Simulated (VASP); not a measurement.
# Yb (Fm-3m) in VASP: a series of runs, part 2 of 2

VASP 6.6.1.

**4. Electric field gradients, PBE (volume scaled by 1.06)**

INCAR reads:

```
SYSTEM = Yb
PREC = Accurate
ENCUT = 520
EDIFF = 1E-8
ISMEAR = -1
SIGMA = 0.05
LREAL = .False.
LASPH = .True.
NELM = 100
ALGO = Normal
ISIF = 2
LWAVE = .False.
LCHARG = .False.
GGA = PE
LEFG = .True.
NBANDS = 18
```

KPOINTS reads:

```
regular mesh
0
Gamma
  13 13 13
  0 0 0
```

POSCAR reads:

```
Yb
1.0
    0.0000000000      2.6624926586      2.6624926586
    2.6624926586      0.0000000000      2.6624926586
    2.6624926586      2.6624926586      0.0000000000
Yb
1
Direct
    0.0000000000      0.0000000000      0.0000000000
```

Potentials or basis: VASP PAW PBE potentials, release 64 (Yb).

Started as:

```bash
> cat potpaw_PBE.64/Yb/POTCAR > POTCAR
> mpirun -np 1 vasp_std > vasp.out
```

OUTCAR:

```text
SYSTEM = Yb
   PREC = Accurate
   ENCUT = 520
   EDIFF = 1E-8
   ISMEAR = -1
   LREAL = .False.
   LASPH = .True.
   NELM = 100
   ISIF = 2
   GGA = PE

 ion  position               nearest neighbor table
   1  0.000  0.000  0.000-

  LATTYP: Found a face centered cubic cell.
 ALAT       =     5.3249853172

  Lattice vectors:

 A1 = (   0.0000000000,   2.6624926586,   2.6624926586)
 A2 = (   2.6624926586,   0.0000000000,   2.6624926586)
 A3 = (   2.6624926586,   2.6624926586,   0.0000000000)

Analysis of symmetry for initial positions (statically):
=====================================================================
 Subroutine PRICEL returns:
 Original cell was already a primitive cell.

 Routine SETGRP: Setting up the symmetry group for a
 face centered cubic supercell.

 Subroutine GETGRP returns: Found 48 space group operations
 (whereof 48 operations were pure point group operations)
 out of a pool of 48 trial point group operations.

The static configuration has the point symmetry O_h .

Analysis of symmetry for dynamics (positions and initial velocities):
=====================================================================
 Subroutine PRICEL returns:
 Original cell was already a primitive cell.

 Routine SETGRP: Setting up the symmetry group for a
 face centered cubic supercell.

 Subroutine GETGRP returns: Found 48 space group operations
 (whereof 48 operations were pure point group operations)
 out of a pool of 48 trial point group operations.

The dynamic configuration has the point symmetry O_h .
[... 143 lines left out ...]

 E-fermi :   1.4546     XC(G=0):  -9.2293

 val. band max:        1.4513527653   @ k =  -0.3846   0.3077   0.0769
 cond. band min:       1.4988511523   @ k =  -0.3846   0.3077   0.0000
 fundamental gap:      0.0474983870
 Fermi energy:         1.4545656600

 k-point     1 :       0.0000    0.0000    0.0000
  band No.  band energies     occupation
      1     -50.3301      2.00000
      2     -22.5474      2.00000
      3     -22.5474      2.00000
      4     -22.5474      2.00000
      5      -3.6275      2.00000
      6       0.9823      1.99984
[... 481 lines left out ...]
      5      -0.3745      2.00000
      6       1.0183      1.99968
[... 10 lines left out ...]
     17       7.7975      0.00000
     18       8.5307      0.00000

 [... further k-points ...]

------------------------ aborting loop because EDIFF is reached ----------------------------------------

  FORCE on cell =-STRESS in cart. coord.  units (eV):
  Direction    XX          YY          ZZ          XY          YZ          ZX
  --------------------------------------------------------------------------------------
  -------------------------------------------------------------------------------------
  Total       -0.3135152     -0.3135152     -0.3135152     -0.0000000     -0.0000000      0.0000000
  in kB      -13.3068082    -13.3068082    -13.3068082     -0.0000000     -0.0000000      0.0000000
  external PRESSURE =     -13.3068082 kB  Pullay stress =       0.0000000 kB

 VOLUME and BASIS-vectors are now :
 -----------------------------------------------------------------------------
  energy-cutoff  :      520.00
  volume of cell :       37.75
      direct lattice vectors                 reciprocal lattice vectors
     0.000000000  2.662492659  2.662492659    -0.187793945  0.187793945  0.187793945
     2.662492659  0.000000000  2.662492659     0.187793945 -0.187793945  0.187793945
     2.662492659  2.662492659  0.000000000     0.187793945  0.187793945 -0.187793945

 POSITION                                       TOTAL-FORCE (eV/Angst)
 -----------------------------------------------------------------------------------
      0.00000      0.00000      0.00000         0.000000     -0.000000      0.000000
 -----------------------------------------------------------------------------------
    total drift:                               -0.000000     -0.000000     -0.000000

  FREE ENERGIE OF THE ION-ELECTRON SYSTEM (eV)
  ---------------------------------------------------
  free  energy   TOTEN  =        -3.5627788737 eV

  energy  without entropy=       -3.5493196933  energy(sigma->0) =       -3.55604928

 Electric field gradients (V/A^2)
---------------------------------------------------------------------
 ion       V_xx      V_yy      V_zz      V_xy      V_xz      V_yz
---------------------------------------------------------------------
   1      -0.000     0.000     0.000    -0.000    -0.000    -0.000
---------------------------------------------------------------------

 Electric field gradients after diagonalization (V/A^2)
 (convention: |V_zz| > |V_xx| > |V_yy|)
----------------------------------------------------------------------
 ion       V_xx      V_yy      V_zz     asymmetry (V_yy - V_xx)/ V_zz
----------------------------------------------------------------------
   1       0.000     0.000    -0.000       0.000
----------------------------------------------------------------------

           NMR quadrupolar parameters

 Cq : quadrupolar parameter    Cq=e*Q*V_zz/h
 eta: asymmetry parameters     (V_yy - V_xx)/ V_zz
 Q  : nuclear electric quadrupole moment in mb (millibarn)
----------------------------------------------------------------------
 ion       Cq(MHz)       eta       Q (mb)
----------------------------------------------------------------------
   1      -0.000       0.000       1.000
----------------------------------------------------------------------
```

OSZICAR:

```text
N       E                     dE             d eps       ncg     rms          rms(c)
DAV:   1     0.119543054173E+03    0.11954E+03   -0.87092E+03  3842   0.902E+03
DAV:   2     0.126360368298E+02   -0.10691E+03   -0.10350E+03  3862   0.544E+02
DAV:   3    -0.146875425299E+01   -0.14105E+02   -0.13979E+02  4508   0.117E+02
[... 20 lines left out ...]
DAV:  24    -0.356277911368E+01   -0.45806E-07   -0.68996E-07  5552   0.192E-02    0.301E-02
DAV:  25    -0.356277900173E+01    0.11195E-06   -0.44493E-08  4508   0.416E-03    0.785E-03
DAV:  26    -0.356277890448E+01    0.97245E-07   -0.67696E-08  3630   0.839E-03    0.203E-03
DAV:  27    -0.356277887661E+01    0.27877E-07   -0.99280E-09  2062   0.320E-03    0.171E-03
DAV:  28    -0.356277887366E+01    0.29486E-08   -0.47527E-09  2050   0.217E-03
   1 F= -.35627789E+01 E0= -.35560493E+01  d E =-.134592E-01
```

stdout:

```text
POSCAR found type information on POSCAR Yb
 POSCAR found :  1 types and       1 ions
 scaLAPACK will be used
 LDA part: xc-table for (Slater+PW92), standard interpolation
 POSCAR, INCAR and KPOINTS ok, starting setup
 FFT: planning ... GRIDC
 FFT: planning ... GRID_SOFT
 FFT: planning ... GRID
 WAVECAR not read
 entering main loop
ion   1
```

Wall time 1.9 min (1 thread of Intel Xeon Platinum 8259CL at 2.50GHz (Skylake/Cascade Lake), shared host); peak memory 0.21 GiB.

Results:

```yaml
Free_energy: -3.5628 eV
Pressure: -1.3 GPa
```

Levels at points of the mesh, in eV from the Fermi level:
| k point | band 10 | band 11 | band 12 | band 13 | band 14 | band 15 |
| --- | --- | --- | --- | --- | --- | --- |
| (0.00, 0.00, 0.00) | -0.30 | -0.30 | -0.30 | 2.79 | 2.79 | 2.79 |

Caveat: without QUAD_EFG the Cq values of the log hold for a quadrupole moment of 1 mb, not for the nuclei; spin-orbit coupling is left out, which moves the levels of the heavy elements.

**5. Summary**

```tsv
cell	gap on the mesh (eV)	pressure (GPa)
a = 3.693 Å, angles 60.0°, 1 atom	0.04	-0.2
a = 3.717 Å, angles 60.0°, 1 atom	0.03	-0.6
a = 3.765 Å, angles 60.0°, 1 atom	-	-1.3
```

Alike in all rows: task electric field gradients; level PBE; potentials or basis VASP PAW PBE potentials, release 64 (Yb); no spin polarisation; k mesh 13 × 13 × 13; cutoff (eV) 520; smearing fermi-dirac 0.05 eV.

Caveats: spin-orbit coupling is left out, which moves the levels of the heavy elements.

Absolute energies hang on the potentials; compare differences alone.
